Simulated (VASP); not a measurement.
# WSeS in VASP: single point with PBEsol+D3(BJ)

Aim: the single point of WSeS with PBEsol+D3(BJ).

Everything below comes from runs of VASP 6.6.1. Logs are shortened: lines on timing, memory, paths and dates and some standing lists are left out, and cuts for length are marked.

### 1 The cell of the first run

The cell holds a slab with vacuum, 3 atoms: a = 3.181 Å, b = 3.181 Å, c = 21.400 Å, α = 90.00°, β = 90.00°, γ = 120.00°.

### 2 Single point, PBEsol+D3(BJ)

Contents of INCAR:

```
  ALGO = Normal
  DIPOL = 0.5 0.5 0.426
  EDIFF = 1E-6
  ENCUT = 400
  GGA = PS
  GGA_COMPAT = F
  IDIPOL = 3
  ISIF = 2
  ISMEAR = 0
  IVDW = 12
  LASPH = T
  LCHARG = T
  LDIPOL = T
  LELF = T
  LREAL = F
  LVACPOTAV = T
  LVHAR = T
  LWAVE = F
  NBANDS = 20
  NELM = 120
  NELMDL = -8
  PREC = Accurate
  SIGMA = 0.04
```

Contents of KPOINTS:

```
k-points
0
Gamma
  12 12 1
```

Contents of POSCAR:

```
WSeS
1.0
    3.1813364868      0.0000000000      0.0000000000
   -1.5906682434      2.7551182155      0.0000000000
    0.0000000000      0.0000000000     21.4000000000
S W Se
1 1 1
Direct
    0.6666666667      0.3333333333      0.3514233121
    0.3333333333      0.6666666667      0.4234029002
    0.6666666667      0.3333333333      0.5033503263
```

Potentials or basis: VASP PAW PBE potentials, release 64 (S, W_sv, Se).

Command:

```sh
cat potpaw_PBE.64/S/POTCAR potpaw_PBE.64/W_sv/POTCAR potpaw_PBE.64/Se/POTCAR > POTCAR
mpirun -np 1 vasp_std > vasp.out
```

OUTCAR:

```text
EDIFF = 1E-6
   ENCUT = 400
   GGA = PS
   ISIF = 2
   ISMEAR = 0
   IVDW = 12
   LASPH = T
   LREAL = F
   NELM = 120
   NELMDL = -8
   PREC = Accurate
 IVDW          = 12

 ion  position               nearest neighbor table
   1  0.667  0.333  0.351-   2 2.40   2 2.40   2 2.40
   2  0.333  0.667  0.423-   1 2.40   1 2.40   1 2.40   3 2.51   3 2.51   3 2.51
   3  0.667  0.333  0.503-   2 2.51   2 2.51   2 2.51

  LATTYP: Found a hexagonal cell.
 ALAT       =     3.1813364868
 C/A-ratio  =     6.7267326448

  Lattice vectors:

 A1 = (   3.1813364868,   0.0000000000,   0.0000000000)
 A2 = (  -1.5906682434,   2.7551182155,   0.0000000000)
 A3 = (   0.0000000000,   0.0000000000,  21.4000000000)

Analysis of symmetry for initial positions (statically):
=====================================================================
 Subroutine PRICEL returns:
 Original cell was already a primitive cell.

 Routine SETGRP: Setting up the symmetry group for a
 hexagonal supercell.

 Subroutine GETGRP returns: Found  6 space group operations
 (whereof  6 operations were pure point group operations)
 out of a pool of 24 trial point group operations.

The static configuration has the point symmetry C_3v.

Analysis of symmetry for dynamics (positions and initial velocities):
=====================================================================
 Subroutine PRICEL returns:
 Original cell was already a primitive cell.

 Routine SETGRP: Setting up the symmetry group for a
 hexagonal supercell.

 Subroutine GETGRP returns: Found  6 space group operations
 (whereof  6 operations were pure point group operations)
 out of a pool of 24 trial point group operations.

The dynamic configuration has the point symmetry C_3v.

 Subroutine INISYM returns: Found  6 space group operations
 (whereof  6 operations are pure point group operations),
 and found     1 'primitive' translations

----------------------------------------------------------------------------------------

                                     Primitive cell

  volume of cell :     187.5701

  direct lattice vectors                    reciprocal lattice vectors
     3.181336487  0.000000000  0.000000000     0.314333301  0.181480416  0.000000000
    -1.590668243  2.755118216  0.000000000     0.000000000  0.362960832  0.000000000
     0.000000000  0.000000000 21.400000000     0.000000000  0.000000000  0.046728972

  length of vectors
     3.181336487  3.181336487 21.400000000     0.362960832  0.362960832  0.046728972

  position of ions in fractional coordinates (direct lattice)
     0.666666667  0.333333333  0.351423312
     0.333333333  0.666666667  0.423402900
     0.666666667  0.333333333  0.503350326

  ion indices of the primitive-cell ions
   primitive index   ion index
                 1           1
                 2           2
                 3           3

----------------------------------------------------------------------------------------

 KPOINTS: k-points

Automatic generation of k-mesh.
 Grid dimensions read from file:
 generate k-points for:   12   12    1

 Generating k-lattice:

  Cartesian coordinates                     Fractional coordinates (reciprocal lattice)
     0.026194442  0.015123368  0.000000000     0.083333333  0.000000000  0.000000000
     0.000000000  0.030246736  0.000000000     0.000000000  0.083333333  0.000000000
     0.000000000  0.000000000  0.046728972     0.000000000  0.000000000  1.000000000

  Length of vectors
     0.030246736  0.030246736  0.046728972

  Shift w.r.t. Gamma in fractional coordinates (k-lattice)
     0.000000000  0.000000000  0.000000000

 Subroutine IBZKPT returns following result:
 ===========================================

 Found     19 irreducible k-points:

 Following reciprocal coordinates:
            Coordinates               Weight
  0.000000  0.000000  0.000000      1.000000
  0.083333  0.000000  0.000000      6.000000
  0.166667  0.000000  0.000000      6.000000
  0.250000  0.000000  0.000000      6.000000
  0.333333  0.000000  0.000000      6.000000
  0.416667  0.000000  0.000000      6.000000
[... 11 lines left out ...]
  0.333333  0.250000  0.000000     12.000000
  0.333333  0.333333  0.000000      2.000000
   k-points           NKPTS =     19   k-points in BZ     NKDIM =     19   number of bands    NBANDS=     20
   number of dos      NEDOS =    301   number of ions     NIONS =      3
   total plane-waves  NPLWV =  80640
   dimension x,y,z NGX =    24 NGY =   24 NGZ =  140
   dimension x,y,z NGXF=    48 NGYF=   48 NGZF=  280
   ions per type =               1   1   1
   NGX,Y,Z   is equivalent  to a cutoff of  12.54, 12.54, 10.88 a.u.
   NGXF,Y,Z  is equivalent  to a cutoff of  25.08, 25.08, 21.75 a.u.
 SYSTEM =  unknown system
   PREC   = accura    normal or accurate (medium, high low for compatibility)
   ISTART =      0    job   : 0-new  1-cont  2-samecut
   ICHARG =      2    charge: 1-file 2-atom 10-const
   ISPIN  =      1    spin polarized calculation?
   LNONCOLLINEAR =      F non collinear calculations
   LSORBIT =      F    spin-orbit coupling
   LASPH  =      T    aspherical Exc in radial PAW
   ENCUT  =  400.0 eV  29.40 Ry    5.42 a.u.   5.19  5.19 34.90*2*pi/ulx,y,z
   NELM   =    120;   NELMIN=  2; NELMDL= -8     # of ELM steps
   EDIFF  = 0.1E-05   stopping-criterion for ELM
   LREAL  =      F    real-space projection
   EDIFFG = 0.1E-04   stopping-criterion for IOM
   NSW    =      0    number of steps for IOM
   IBRION =     -1    ionic relax: 0-MD 1-quasi-New 2-CG
   NFREE  =      0    steps in history (QN), initial steepest desc. (CG)
   ISIF   =      2    stress and relaxation
   ISYM   =      2    0-nonsym 1-usesym 2-fastsym
   POTIM  = 0.5000    time-step for ionic-motion
   TEBEG  =    0.0;   TEEND  =   0.0 temperature during run
   PSTRESS=    0.0 pullay stress
   NELECT =      26.0000    total number of electrons
   NUPDOWN=      -1.0000    fix difference up-down
   EMIN   =  10.00;   EMAX   =-10.00  energy-range for DOS
   EFERMI =   0.00;   METHOD = LEGACY
   ISMEAR =     0;   SIGMA  =   0.04  broadening in eV -4-tet -1-fermi 0-gaus
   EFERMI_NEDOS =   21; number of points for ismear=-14 and -15
   IALGO  =     38    algorithm
   IMIX   =      4    mixing-type and parameters
     AMIX     =   0.40;   BMIX     =  1.00
     AMIX_MAG =   1.60;   BMIX_MAG =  1.00
  volume/ion in A,a.u.               =      62.52       421.93
  Fermi-wavevector in a.u.,A,eV,Ry     =   0.847250  1.601070  9.766697  0.717832
  Thomas-Fermi vector in A             =   1.962726
   LORBIT       =      0    0 simple, 1 ext, 2 COOP (PROOUT), +10 PAW based schemes
   GGA     = PS    functional components
   LHFCALC =     F    Hartree Fock is set to
   AEXX    =    0.0000 exact exchange contribution
   IVDW    =    12    specifies the selected vdW correction
   LEPSILON=     F    determine dielectric tensor
   LRPA    =     F    only Hartree local field effects (RPA)
 non-spin polarized calculation
 Gauss-broadening in eV      SIGMA  =   0.04
  energy-cutoff  :      400.00
  volume of cell :      187.57
 maximum number of plane-waves:      3433
 NGX is ok and might be reduce to    24
   NGX = 11   NGY = 11   NGZ = 69

 number of electron      26.0000000 magnetization

 dipolmoment           0.000000      0.000000     -0.033051 electrons x Angstroem

 Free energy of the ion-electron system (eV)
  ---------------------------------------------------
  ext. energy  EPLUGINS =         0.00000000
  ---------------------------------------------------
  free energy    TOTEN  =       -24.20518311 eV

  energy without entropy =      -24.20518311  energy(sigma->0) =      -24.20518311

 E-fermi :  -1.5699     XC(G=0):  -3.7743

 val. band max:       -1.8855804008   @ k =   0.3333   0.3333   0.0000
 cond. band min:      -0.0861335232   @ k =   0.1667   0.1667   0.0000
 fundamental gap:      1.7994468776
 Fermi energy:        -1.5698643439

 k-point     1 :       0.0000    0.0000    0.0000
  band No.  band energies     occupation
      1     -75.7445      2.00000
      2     -40.0400      2.00000
      3     -39.8365      2.00000
      4     -39.8365      2.00000
      5     -16.9025      2.00000
      6     -15.3196      2.00000
[... 12 lines left out ...]
     19       3.4490      0.00000
     20       3.5579      0.00000

 k-point     2 :       0.0833    0.0000    0.0000
  band No.  band energies     occupation
      1     -75.7433      2.00000
      2     -40.0357      2.00000
      3     -39.8596      2.00000
      4     -39.8419      2.00000
      5     -16.7846      2.00000
      6     -15.2657      2.00000
[... 12 lines left out ...]
     19       3.6771      0.00000
     20       3.7687      0.00000

 k-point     3 :       0.1667    0.0000    0.0000
  band No.  band energies     occupation
      1     -75.7402      2.00000
      2     -40.0239      2.00000
      3     -39.9224      2.00000
      4     -39.8565      2.00000
      5     -16.4466      2.00000
      6     -15.1122      2.00000
[... 12 lines left out ...]
     19       4.0897      0.00000
     20       4.2503      0.00000

 k-point     4 :       0.2500    0.0000    0.0000
  band No.  band energies     occupation
      1     -75.7359      2.00000
      2     -40.0083      2.00000
      3     -40.0065      2.00000
      4     -39.8764      2.00000
      5     -15.9371      2.00000
      6     -14.8850      2.00000
[... 314 lines left out ...]
 k-point    18 :       0.3333    0.2500    0.0000
  band No.  band energies     occupation
      1     -75.7259      2.00000
      2     -40.1147      2.00000
      3     -40.0137      2.00000
      4     -39.9696      2.00000
      5     -14.3903      2.00000
      6     -14.1846      2.00000
[... 12 lines left out ...]
     19       5.7051      0.00000
     20       7.0151      0.00000

 k-point    19 :       0.3333    0.3333    0.0000
  band No.  band energies     occupation
      1     -75.7253      2.00000
      2     -40.0879      2.00000
      3     -40.0546      2.00000
      4     -39.9674      2.00000
      5     -14.2926      2.00000
      6     -14.1252      2.00000
[... 12 lines left out ...]
     19       5.0935      0.00000
     20       7.2946      0.00000

------------------------ aborting loop because EDIFF is reached ----------------------------------------

 Edisp (eV)   -0.81817

 E8    (eV) :    -0.5613

  FORCE on cell =-STRESS in cart. coord.  units (eV):
  Direction    XX          YY          ZZ          XY          YZ          ZX
  --------------------------------------------------------------------------------------
  -------------------------------------------------------------------------------------
  Total       0.10573     0.10573     0.17621     0.00000    -0.00000     0.00000
  in kB       0.90312     0.90312     1.50518     0.00000    -0.00000     0.00000
  external pressure =        1.10 kB  Pullay stress =        0.00 kB

 VOLUME and BASIS-vectors are now :
 -----------------------------------------------------------------------------
  energy-cutoff  :      400.00
  volume of cell :      187.57
      direct lattice vectors                 reciprocal lattice vectors
     3.181336487  0.000000000  0.000000000     0.314333301  0.181480416  0.000000000
    -1.590668243  2.755118216  0.000000000     0.000000000  0.362960832  0.000000000
     0.000000000  0.000000000 21.400000000     0.000000000  0.000000000  0.046728972

 POSITION                                       TOTAL-FORCE (eV/Angst)
 -----------------------------------------------------------------------------------
      1.59067      0.91837      7.52046        -0.000000      0.000000     -0.024435
     -0.00000      1.83675      9.06082         0.000000     -0.000000     -0.075422
      1.59067      0.91837     10.77170        -0.000000      0.000000      0.099857
 -----------------------------------------------------------------------------------
    total drift:                                0.000000     -0.000000     -0.000247

  FREE ENERGIE OF THE ION-ELECTRON SYSTEM (eV)
  ---------------------------------------------------
  free  energy   TOTEN  =       -25.0233501451 eV

  energy  without entropy=      -25.0233501451  energy(sigma->0) =      -25.02335015

 vacuum level on the upper side and lower side of the slab         3.194         3.876
```

It took 59 s on 1 thread of Intel Xeon 8481C, shared host; peak memory 0.29 GiB.

What came out:

```yaml
Free_energy: -25.0234 eV
Largest_force: 0.100 eV/Å
Band_gap_on_the_k_mesh: 1.80 eV (least direct gap 1.94 eV)
Dispersion_energy_per_atom: -0.273 eV
```

Forces on the atoms (eV/Å):
```
S    0.000  0.000 -0.024
W    0.000  0.000 -0.075
Se   0.000  0.000  0.100
```

Levels at points of the mesh, in eV from the valence-band top:
```tsv
k point	band 9	band 10	band 11	band 12	band 13	band 14	band 15	band 16	band 17	band 18
(0.00, 0.00, 0.00)	-2.65	-2.39	-1.17	-1.17	-0.24	3.10	3.10	3.40	3.40	4.56
(0.50, 0.00, 0.00)	-4.38	-3.22	-2.24	-0.97	-0.87	2.91	3.13	3.97	4.78	4.99
```

Caveat: the PAW data sets were made with another functional, which shifts forces and pressure a little; spin-orbit coupling is left out, which moves the levels of the heavy elements.
